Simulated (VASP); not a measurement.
# TmI4 (Fm-3m) in VASP: further runs

The runs below take TmI4 through single point, with PBE.

Everything below comes from runs of VASP 6.6.1. Logs are shortened: lines on timing, memory, paths and dates and some standing lists are left out, and cuts for length are marked.

## (1) The cell of the first run

The structure is cubic, space group Fm-3m (No. 225). Conventional cell: a = 14.338 Å, b = 14.338 Å, c = 14.338 Å, α = 90.00°, β = 90.00°, γ = 90.00°. Within 3.7 Å of Tm (site symmetry -43m) lie 4 I at 2.81 Å. I (site symmetry 3m) has 1 Tm at 2.81 Å within 3.7 Å.

The cell was generated, and may not be a known phase.

## (2) Single point, PBE

File INCAR:

```
PREC     = Accurate       # precision mode
ENCUT    = 500            # plane-wave cutoff, eV
EDIFF    = 1E-6           # SCF threshold, eV
ISMEAR   = 0              # smearing method
SIGMA    = 0.1            # smearing width, eV
LREAL    = F              # projectors in reciprocal space
LASPH    = T              # aspherical terms in the spheres
NELM     = 200            # most SCF steps
ALGO     = Normal         # electronic algorithm
ISIF     = 2              # what is computed and relaxed
LWAVE    = F              # write WAVECAR
LCHARG   = F              # write CHGCAR
GGA      = PE             # functional
NBANDS   = 48             # bands
GGA_COMPAT= F            
LMAXMIX  = 6              # l up to which the mixer works
```

File KPOINTS:

```
regular mesh
0
Gamma
  2 2 2
```

File POSCAR:

```
TmI4
1.0
    0.0000000000      7.1692136490      7.1692136490
    7.1692136490      0.0000000000      7.1692136490
    7.1692136490      7.1692136490      0.0000000000
Tm I
2 8
Direct
    0.2500000000      0.2500000000      0.2500000000
    0.7500000000      0.7500000000      0.7500000000
    0.6366566725      0.6366566725      0.6366566725
    0.6366566725      0.6366566725      0.0900299826
    0.6366566725      0.0900299826      0.6366566725
    0.0900299826      0.6366566725      0.6366566725
    0.3633433275      0.3633433275      0.9099700174
    0.3633433275      0.3633433275      0.3633433275
    0.3633433275      0.9099700174      0.3633433275
    0.9099700174      0.3633433275      0.3633433275
```

Potentials or basis: VASP PAW PBE potentials, release 64 (Tm_3, I), 4f in core.

Started as:

```sh
cat potpaw_PBE.64/Tm_3/POTCAR potpaw_PBE.64/I/POTCAR > POTCAR
mpirun -np 1 vasp_std > vasp.out
```

OUTCAR:

```text
PREC = Accurate
   ENCUT = 500
   EDIFF = 1E-6
   ISMEAR = 0
   LREAL = F
   LASPH = T
   NELM = 200
   ISIF = 2
   GGA = PE

 ion  position               nearest neighbor table
   1  0.250  0.250  0.250-   8 2.81   7 2.81   9 2.81  10 2.81
   2  0.750  0.750  0.750-   3 2.81   4 2.81   5 2.81   6 2.81
   3  0.637  0.637  0.637-   2 2.81
   4  0.637  0.637  0.090-   2 2.81
   5  0.637  0.090  0.637-   2 2.81
   6  0.090  0.637  0.637-   2 2.81
   7  0.363  0.363  0.910-   1 2.81
   8  0.363  0.363  0.363-   1 2.81
   9  0.363  0.910  0.363-   1 2.81
  10  0.910  0.363  0.363-   1 2.81

  LATTYP: Found a face centered cubic cell.
 ALAT       =    14.3384272980

  Lattice vectors:

 A1 = (   0.0000000000,   7.1692136490,   7.1692136490)
 A2 = (   7.1692136490,   0.0000000000,   7.1692136490)
 A3 = (   7.1692136490,   7.1692136490,   0.0000000000)

Analysis of symmetry for initial positions (statically):
=====================================================================
 Subroutine PRICEL returns:
 Original cell was already a primitive cell.

 Routine SETGRP: Setting up the symmetry group for a
 face centered cubic supercell.

 Subroutine GETGRP returns: Found 48 space group operations
 (whereof 48 operations were pure point group operations)
 out of a pool of 48 trial point group operations.

The static configuration has the point symmetry O_h .

Analysis of symmetry for dynamics (positions and initial velocities):
=====================================================================
 Subroutine PRICEL returns:
 Original cell was already a primitive cell.

 Routine SETGRP: Setting up the symmetry group for a
 face centered cubic supercell.

 Subroutine GETGRP returns: Found 48 space group operations
 (whereof 48 operations were pure point group operations)
 out of a pool of 48 trial point group operations.

The dynamic configuration has the point symmetry O_h .

 Subroutine INISYM returns: Found 48 space group operations
 (whereof 48 operations are pure point group operations),
 and found     1 'primitive' translations

----------------------------------------------------------------------------------------

                                     Primitive cell

  volume of cell :     736.9611

  direct lattice vectors                    reciprocal lattice vectors
     0.000000000  7.169213649  7.169213649    -0.069742656  0.069742656  0.069742656
     7.169213649  0.000000000  7.169213649     0.069742656 -0.069742656  0.069742656
     7.169213649  7.169213649  0.000000000     0.069742656  0.069742656 -0.069742656

  length of vectors
    10.138799174 10.138799174 10.138799174     0.120797823  0.120797823  0.120797823

  position of ions in fractional coordinates (direct lattice)
     0.250000000  0.250000000  0.250000000
     0.750000000  0.750000000  0.750000000
     0.636656673  0.636656673  0.636656673
     0.636656673  0.636656673  0.090029983
     0.636656673  0.090029983  0.636656673
     0.090029983  0.636656673  0.636656673
     0.363343327  0.363343327  0.909970017
     0.363343327  0.363343327  0.363343327
     0.363343327  0.909970017  0.363343327
     0.909970017  0.363343327  0.363343327

  ion indices of the primitive-cell ions
   primitive index   ion index
                 1           1
                 2           2
                 3           3
                 4           4
                 5           5
                 6           6
                 7           7
                 8           8
                 9           9
                10          10

----------------------------------------------------------------------------------------

 KPOINTS: regular mesh

Automatic generation of k-mesh.
 Grid dimensions read from file:
 generate k-points for:    2    2    2

 Generating k-lattice:

  Cartesian coordinates                     Fractional coordinates (reciprocal lattice)
    -0.034871328  0.034871328  0.034871328     0.500000000  0.000000000  0.000000000
     0.034871328 -0.034871328  0.034871328     0.000000000  0.500000000  0.000000000
     0.034871328  0.034871328 -0.034871328     0.000000000  0.000000000  0.500000000

  Length of vectors
     0.060398912  0.060398912  0.060398912

  Shift w.r.t. Gamma in fractional coordinates (k-lattice)
     0.000000000  0.000000000  0.000000000

 Subroutine IBZKPT returns following result:
 ===========================================

 Found      3 irreducible k-points:

 Following reciprocal coordinates:
            Coordinates               Weight
  0.000000  0.000000  0.000000      1.000000
  0.500000  0.000000  0.000000      4.000000
  0.500000  0.500000  0.000000      3.000000
   k-points           NKPTS =      3   k-points in BZ     NKDIM =      3   number of bands    NBANDS=     48
   number of dos      NEDOS =    301   number of ions     NIONS =     10
   total plane-waves  NPLWV = 512000
   dimension x,y,z NGX =    80 NGY =   80 NGZ =   80
   dimension x,y,z NGXF=   160 NGYF=  160 NGZF=  160
   ions per type =               2   8
   NGX,Y,Z   is equivalent  to a cutoff of  13.12, 13.12, 13.12 a.u.
   NGXF,Y,Z  is equivalent  to a cutoff of  26.24, 26.24, 26.24 a.u.
 SYSTEM =  unknown system
   PREC   = accura    normal or accurate (medium, high low for compatibility)
   ISTART =      0    job   : 0-new  1-cont  2-samecut
   ICHARG =      2    charge: 1-file 2-atom 10-const
   ISPIN  =      1    spin polarized calculation?
   LNONCOLLINEAR =      F non collinear calculations
   LSORBIT =      F    spin-orbit coupling
   LASPH  =      T    aspherical Exc in radial PAW
   ENCUT  =  500.0 eV  36.75 Ry    6.06 a.u.  18.49 18.49 18.49*2*pi/ulx,y,z
   NELM   =    200;   NELMIN=  2; NELMDL= -5     # of ELM steps
   EDIFF  = 0.1E-05   stopping-criterion for ELM
   LREAL  =      F    real-space projection
   EDIFFG = 0.1E-04   stopping-criterion for IOM
   NSW    =      0    number of steps for IOM
   IBRION =     -1    ionic relax: 0-MD 1-quasi-New 2-CG
   NFREE  =      0    steps in history (QN), initial steepest desc. (CG)
   ISIF   =      2    stress and relaxation
   ISYM   =      2    0-nonsym 1-usesym 2-fastsym
   POTIM  = 0.5000    time-step for ionic-motion
   TEBEG  =    0.0;   TEEND  =   0.0 temperature during run
   PSTRESS=    0.0 pullay stress
   NELECT =      74.0000    total number of electrons
   NUPDOWN=      -1.0000    fix difference up-down
   EMIN   =  10.00;   EMAX   =-10.00  energy-range for DOS
   EFERMI =   0.00;   METHOD = LEGACY
   ISMEAR =     0;   SIGMA  =   0.10  broadening in eV -4-tet -1-fermi 0-gaus
   EFERMI_NEDOS =   21; number of points for ismear=-14 and -15
   IALGO  =     38    algorithm
   IMIX   =      4    mixing-type and parameters
     AMIX     =   0.40;   BMIX     =  1.00
     AMIX_MAG =   1.60;   BMIX_MAG =  1.00
  volume/ion in A,a.u.               =      73.70       497.33
  Fermi-wavevector in a.u.,A,eV,Ry     =   0.760917  1.437924  7.877698  0.578994
  Thomas-Fermi vector in A             =   1.860041
   LORBIT       =      0    0 simple, 1 ext, 2 COOP (PROOUT), +10 PAW based schemes
   GGA     = PE    functional components
   LHFCALC =     F    Hartree Fock is set to
   AEXX    =    0.0000 exact exchange contribution
   IVDW    =     0    specifies the selected vdW correction
   LEPSILON=     F    determine dielectric tensor
   LRPA    =     F    only Hartree local field effects (RPA)
 non-spin polarized calculation
 Gauss-broadening in eV      SIGMA  =   0.10
  energy-cutoff  :      500.00
  volume of cell :      736.96
 maximum number of plane-waves:     18763
 NGX is ok and might be reduce to    80
   NGX = 37   NGY = 37   NGZ = 37

 number of electron      74.0000004 magnetization

 Free energy of the ion-electron system (eV)
  ---------------------------------------------------
  ext. energy  EPLUGINS =         0.00000000
  ---------------------------------------------------
  free energy    TOTEN  =       -29.30503024 eV

  energy without entropy =      -29.21795918  energy(sigma->0) =      -29.26149471

 E-fermi :  -1.8519     XC(G=0):  -5.4697

 val. band max:       -1.8523294618   @ k =   0.5000   0.0000   0.0000
 cond. band min:      -1.8439933711   @ k =   0.0000   0.0000   0.0000
 fundamental gap:      0.0083360907
 Fermi energy:        -1.8518797300

 k-point     1 :       0.0000    0.0000    0.0000
  band No.  band energies     occupation
      1     -26.3635      2.00000
      2     -26.3635      2.00000
      3     -26.3635      2.00000
      4     -26.3635      2.00000
      5     -26.3635      2.00000
      6     -26.3635      2.00000
[... 40 lines left out ...]
     47       2.8216      0.00000
     48       2.8216      0.00000

 k-point     2 :       0.5000    0.0000    0.0000
  band No.  band energies     occupation
      1     -26.3635      2.00000
      2     -26.3635      2.00000
      3     -26.3635      2.00000
      4     -26.3635      2.00000
      5     -26.3635      2.00000
      6     -26.3635      2.00000
[... 40 lines left out ...]
     47       2.8252      0.00000
     48       2.8252      0.00000

 k-point     3 :       0.5000    0.5000    0.0000
  band No.  band energies     occupation
      1     -26.3635      2.00000
      2     -26.3635      2.00000
      3     -26.3635      2.00000
      4     -26.3635      2.00000
      5     -26.3635      2.00000
      6     -26.3635      2.00000
[... 40 lines left out ...]
     47       2.9764      0.00000
     48       3.1037      0.00000

------------------------ aborting loop because EDIFF is reached ----------------------------------------

  FORCE on cell =-STRESS in cart. coord.  units (eV):
  Direction    XX          YY          ZZ          XY          YZ          ZX
  --------------------------------------------------------------------------------------
  -------------------------------------------------------------------------------------
  Total        2.5141257      2.5141257      2.5141257     -0.0000000      0.0000000     -0.0000000
  in kB        5.4657908      5.4657908      5.4657908     -0.0000000      0.0000000     -0.0000000
  external PRESSURE =       5.4657908 kB  Pullay stress =       0.0000000 kB

 VOLUME and BASIS-vectors are now :
 -----------------------------------------------------------------------------
  energy-cutoff  :      500.00
  volume of cell :      736.96
      direct lattice vectors                 reciprocal lattice vectors
     0.000000000  7.169213649  7.169213649    -0.069742656  0.069742656  0.069742656
     7.169213649  0.000000000  7.169213649     0.069742656 -0.069742656  0.069742656
     7.169213649  7.169213649  0.000000000     0.069742656  0.069742656 -0.069742656

 POSITION                                       TOTAL-FORCE (eV/Angst)
 -----------------------------------------------------------------------------------
      3.58461      3.58461      3.58461         0.000000      0.000000      0.000000
     10.75382     10.75382     10.75382        -0.000000      0.000000     -0.000000
      9.12866      9.12866      9.12866        -0.073519     -0.073519     -0.073519
      5.20977      5.20977      9.12866         0.073519      0.073519     -0.073519
      5.20977      9.12866      5.20977         0.073519     -0.073519      0.073519
      9.12866      5.20977      5.20977        -0.073519      0.073519      0.073519
      9.12866      9.12866      5.20977        -0.073519     -0.073519      0.073519
      5.20977      5.20977      5.20977         0.073519      0.073519      0.073519
      9.12866      5.20977      9.12866        -0.073519      0.073519     -0.073519
      5.20977      9.12866      9.12866         0.073519     -0.073519     -0.073519
 -----------------------------------------------------------------------------------
    total drift:                               -0.000000     -0.000000      0.000000

  FREE ENERGIE OF THE ION-ELECTRON SYSTEM (eV)
  ---------------------------------------------------
  free  energy   TOTEN  =       -29.3050302360 eV

  energy  without entropy=      -29.2179591788  energy(sigma->0) =      -29.26149471
```

Wall time 5.1 min (1 thread of Intel Xeon Platinum 8488C (Sapphire Rapids), shared host); peak memory 0.94 GiB.

Results:

* Free energy: -29.3050 eV
* Pressure: 0.5 GPa
* Largest force: 0.127 eV/Å
* Band gap on the k mesh: zero (bands 37 and 38 overlap by 0.01 eV)

Forces in eV/Å, atoms in the order of the input:
```
Tm   0.000  0.000  0.000
Tm   0.000  0.000  0.000
I   -0.074 -0.074 -0.074
I    0.074  0.074 -0.074
I    0.074 -0.074  0.074
I   -0.074  0.074  0.074
I   -0.074 -0.074  0.074
I    0.074  0.074  0.074
I   -0.074  0.074 -0.074
I    0.074 -0.074 -0.074
```

Caveat: the k points lie up to 0.38 Å⁻¹ apart; spin-orbit coupling is left out, which moves the levels of the heavy elements; the 4f electrons are frozen in the core, so they carry no moment and show no levels; the run has no spin polarisation.

## (3) Single point, PBE

File INCAR:

```
SYSTEM = TmI4
  PREC = Accurate
  ENCUT = 500
  EDIFF = 1E-6
  ISMEAR = 0
  SIGMA = 0.2
  LREAL = .False.
  LASPH = .True.
  NELM = 200
  ALGO = Normal
  ISIF = 2
  LWAVE = .False.
  LCHARG = .False.
  GGA = PE
  NBANDS = 48
  GGA_COMPAT = .False.
  LMAXMIX = 6
```

File KPOINTS:

```
regular mesh
0
Gamma
  3 3 3
  0 0 0
```

POSCAR is that of step 2.

Potentials or basis: VASP PAW PBE potentials, release 64 (Tm_3, I), 4f in core.

Started as:

```sh
cat potpaw_PBE.64/Tm_3/POTCAR potpaw_PBE.64/I/POTCAR > POTCAR
mpirun -np 1 vasp_std > vasp.out
```

OUTCAR:

```text
SYSTEM = TmI4
   PREC = Accurate
   ENCUT = 500
   EDIFF = 1E-6
   ISMEAR = 0
   LREAL = .False.
   LASPH = .True.
   NELM = 200
   ISIF = 2
   GGA = PE

 ion  position               nearest neighbor table
   1  0.250  0.250  0.250-   8 2.81   7 2.81   9 2.81  10 2.81
   2  0.750  0.750  0.750-   3 2.81   4 2.81   5 2.81   6 2.81
   3  0.637  0.637  0.637-   2 2.81
   4  0.637  0.637  0.090-   2 2.81
   5  0.637  0.090  0.637-   2 2.81
   6  0.090  0.637  0.637-   2 2.81
   7  0.363  0.363  0.910-   1 2.81
   8  0.363  0.363  0.363-   1 2.81
   9  0.363  0.910  0.363-   1 2.81
  10  0.910  0.363  0.363-   1 2.81

  LATTYP: Found a face centered cubic cell.
 ALAT       =    14.3384272980

  Lattice vectors:

 A1 = (   0.0000000000,   7.1692136490,   7.1692136490)
 A2 = (   7.1692136490,   0.0000000000,   7.1692136490)
 A3 = (   7.1692136490,   7.1692136490,   0.0000000000)

Analysis of symmetry for initial positions (statically):
=====================================================================
[... 178 lines left out ...]
      2     -26.3658      2.00000
      3     -26.3658      2.00000
      4     -26.3658      2.00000
      5     -26.3658      2.00000
      6     -26.3658      2.00000
[... 193 lines left out ...]
     47       2.9374      0.00000
     48       3.0376      0.00000

------------------------ aborting loop because EDIFF is reached ----------------------------------------

  FORCE on cell =-STRESS in cart. coord.  units (eV):
  Direction    XX          YY          ZZ          XY          YZ          ZX
  --------------------------------------------------------------------------------------
  -------------------------------------------------------------------------------------
  Total        2.5580281      2.5580281      2.5580281      0.0000000      0.0000000     -0.0000000
  in kB        5.5612360      5.5612360      5.5612360      0.0000000      0.0000000     -0.0000000
  external PRESSURE =       5.5612360 kB  Pullay stress =       0.0000000 kB

 VOLUME and BASIS-vectors are now :
 -----------------------------------------------------------------------------
  energy-cutoff  :      500.00
  volume of cell :      736.96
      direct lattice vectors                 reciprocal lattice vectors
     0.000000000  7.169213649  7.169213649    -0.069742656  0.069742656  0.069742656
     7.169213649  0.000000000  7.169213649     0.069742656 -0.069742656  0.069742656
     7.169213649  7.169213649  0.000000000     0.069742656  0.069742656 -0.069742656

 POSITION                                       TOTAL-FORCE (eV/Angst)
 -----------------------------------------------------------------------------------
      3.58461      3.58461      3.58461         0.000000     -0.000000     -0.000000
     10.75382     10.75382     10.75382         0.000000     -0.000000     -0.000000
      9.12866      9.12866      9.12866        -0.075375     -0.075375     -0.075375
      5.20977      5.20977      9.12866         0.075375      0.075375     -0.075375
      5.20977      9.12866      5.20977         0.075375     -0.075375      0.075375
      9.12866      5.20977      5.20977        -0.075375      0.075375      0.075375
      9.12866      9.12866      5.20977        -0.075375     -0.075375      0.075375
      5.20977      5.20977      5.20977         0.075375      0.075375      0.075375
      9.12866      5.20977      9.12866        -0.075375      0.075375     -0.075375
      5.20977      9.12866      9.12866         0.075375     -0.075375     -0.075375
 -----------------------------------------------------------------------------------
    total drift:                               -0.000000     -0.000000      0.000000

  FREE ENERGIE OF THE ION-ELECTRON SYSTEM (eV)
  ---------------------------------------------------
  free  energy   TOTEN  =       -29.4115465450 eV

  energy  without entropy=      -29.1781650352  energy(sigma->0) =      -29.29485579
```

It took 4.3 min on 1 thread of AMD EPYC 9R45 (Zen 5), shared host; peak memory 0.94 GiB.

What came out:

```
Free energy            : -29.4115 eV
Pressure               : 0.6 GPa
Largest force          : 0.131 eV/Å
Band gap on the k mesh : zero (bands 37 and 38 overlap by 0.01 eV)
```

Forces on the atoms (eV/Å):
```
Tm   0.000  0.000  0.000
Tm   0.000  0.000  0.000
I   -0.075 -0.075 -0.075
I    0.075  0.075 -0.075
I    0.075 -0.075  0.075
I   -0.075  0.075  0.075
I   -0.075 -0.075  0.075
I    0.075  0.075  0.075
I   -0.075  0.075 -0.075
I    0.075 -0.075 -0.075
```

Levels at points of the mesh, in eV from the Fermi level:
| k point | band 35 | band 36 | band 37 | band 38 | band 39 | band 40 |
| --- | --- | --- | --- | --- | --- | --- |
| (0.00, 0.00, 0.00) | -0.54 | -0.02 | -0.02 | -0.02 | 3.75 | 3.75 |

Caveat: spin-orbit coupling is left out, which moves the levels of the heavy elements; the 4f electrons are frozen in the core, so they carry no moment and show no levels; the run has no spin polarisation. Spin polarisation is off, so any magnetic state and its effect on volume and gap are missing.

The gap in the log of VASP goes by the Fermi energy; the results here count the filled bands.